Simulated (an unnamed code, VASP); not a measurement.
**Two plane-wave programs on Si**

The input INCAR:

```
SYSTEM = Si
  ALGO = Normal
  EDIFF = 1E-6
  ENCUT = 520
  GGA = PS
  ISIF = 2
  ISMEAR = 0
  LASPH = .True.
  LCHARG = .True.
  LELF = .True.
  LREAL = .False.
  LVHAR = .True.
  LWAVE = .False.
  NBANDS = 8
  NELM = 80
  PREC = Accurate
  SIGMA = 0.15
```

Contents of KPOINTS:

```
k-points
0
Gamma
  22 22 22
  0 0 0
```

The input POSCAR:

```
Si
1.0
    0.0000000000      2.0636969842      1.9872637625
    2.0636969842      0.0000000000      1.9872637625
    2.0636969842      2.0636969842      0.0000000000
Si
1
Direct
    0.0000000000      0.0000000000      0.0000000000
```

Input for the unnamed code:

```yaml
crystal:
  lattice:
    - [0.0, 2.0636969842, 1.9872637625]
    - [2.0636969842, 0.0, 1.9872637625]
    - [2.0636969842, 2.0636969842, 0.0]
  atoms:
    - { symbol: Si, position: [0.0, 0.0, 0.0] }
basis:
  ecutwfc: 420
kpoints:
  mp_grid: { grid: [22, 22, 22] }
hamiltonian:
  xc: pbesol
scf:
  occupations: { method: gaussian, width: 0.15 }
output:
  forces: true
  stress: true
  eigenvalues: true
```

Change from the starting cell: strain +0.080 along x and y, +0.040 along z, atoms carried along.

Alike in both runs: task single point; functional PBEsol; k mesh 22 × 22 × 22; occupations gaussian, width 0.15 eV; no spin polarisation.

|  | VASP | unnamed code |
| --- | --- | --- |
| version | VASP 6.6.1 | unnamed code |
| potentials or method | VASP PAW PBE potentials, release 64 (Si) | scalar-relativistic, plane waves, PAW |
| plane-wave cutoff (eV) | 520 | 420 |
| valence electrons in the cell | 4 | 4 |

```tsv
	VASP	unnamed code	unnamed code less VASP
gap on the k mesh at the Fermi level (eV)	none	none	-
pressure (GPa)	-11.5	-11.6	-0.07
traceless stress, the component that is largest in VASP (GPa)	-0.68	-0.68	-0.002
```

VASP's potentials were made for PBE, not for PBEsol. A gap of «none» marks a metal or a gap that the smearing closes.
